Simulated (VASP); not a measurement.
Set up this calculation in VASP 6.6.1, as the native input.

* Task: single point
* Functional: PBE
* Potentials or basis: VASP PAW PBE potentials, release 64 (N, Al, Sc_sv, V_sv, Nb_sv)
* Cutoff: 520 eV
* k mesh: 3 × 3 × 2, shifted
* Occupations: gaussian, width 0.1 eV
* Spin: no spin polarisation
* Dipole correction: no
* Further INCAR settings: LREAL = Auto; ALGO = Normal; EDIFF = 1e-06; NBANDS = 109; ISYM = 0

The structure of Sc2NbAl3V6N12 lies in POSCAR:

```
Sc2NbAl3V6N12
1.0
   -4.1751563127     -4.1875015416      0.0045743564
   -0.0459802764      4.2289074616      4.2196996879
   -4.2102500634      4.2271696487     -4.1719815987
N Al Sc V Nb
12 3 2 6 1
Direct
    0.1734116281      0.3459563131      0.8372200463
    0.6704615932      0.3372624697      0.8392723296
    0.4867199210      0.4903252076      0.4935677403
    1.0108722515      0.5053165022      0.4854965835
    0.3309692923      0.6520772560      0.1738665164
    0.8215308149      0.6537681542      0.1665061890
    0.1745227663      0.8276694329      0.8240022453
    0.6467206932      0.8129367803      0.8369327081
    0.4915965761     -0.0063249408      0.4913054069
    0.0135032167      0.0111520719      0.4865621042
    0.3394574611      0.1885835957      0.1831267821
    0.8472222377      0.1833209918      0.1768783911
    0.6668156899      0.3302270732      0.3447622184
    0.1692907325      0.3417949523      0.3366108218
    0.3367082298      0.6681333902      0.6475014333
    0.8341133225      0.1632639851      0.6702422949
    0.8330147379      0.6689194394      0.6611369244
    0.0136018193     -0.0044300129      1.0073059874
    0.3277528398      0.1599091354      0.6830744306
    0.4778121560      0.4588998119      0.9894464361
    0.0149962645      0.5393256693      1.0078670289
    0.6871913419      0.8356995422      0.3153430078
    0.1651740559      0.8506359122      0.3114170662
    0.4924942970      0.9980001326      0.0091018741
```

One way to write it, as run:

INCAR

```
PREC = Accurate
ENCUT = 520
EDIFF = 1E-6
ISMEAR = 0
SIGMA = 0.1
LREAL = Auto
LASPH = True
NELM = 100
ALGO = Normal
ISIF = 2
LWAVE = False
LCHARG = True
GGA = PE
LELF = True
LVHAR = True
NBANDS = 109
ISYM = 0
```

KPOINTS

```
Automatic mesh
0
Gamma
  3 3 2
  0 0 0.5
```

Potentials or basis: VASP PAW PBE potentials, release 64 (N, Al, Sc_sv, V_sv, Nb_sv).

Command:

```sh
$ cat potpaw_PBE.64/N/POTCAR potpaw_PBE.64/Al/POTCAR potpaw_PBE.64/Sc_sv/POTCAR potpaw_PBE.64/V_sv/POTCAR potpaw_PBE.64/Nb_sv/POTCAR > POTCAR
$ mpirun -np 1 vasp_std > vasp.out
```

It gave:

```json
{"Pressure": "0.5 GPa", "Largest force": "0.073 eV/Å", "Band gap on the k mesh": "zero (bands 91 and 92 overlap by 0.29 eV)"}
```

Caveat: the k points lie up to 0.43 Å⁻¹ apart; the run has no spin polarisation.

It took 11 min on 1 thread of Intel(R) Xeon(R) Platinum 8488C (Sapphire Rapids), with other jobs on the host, peak memory 0.43 GiB.
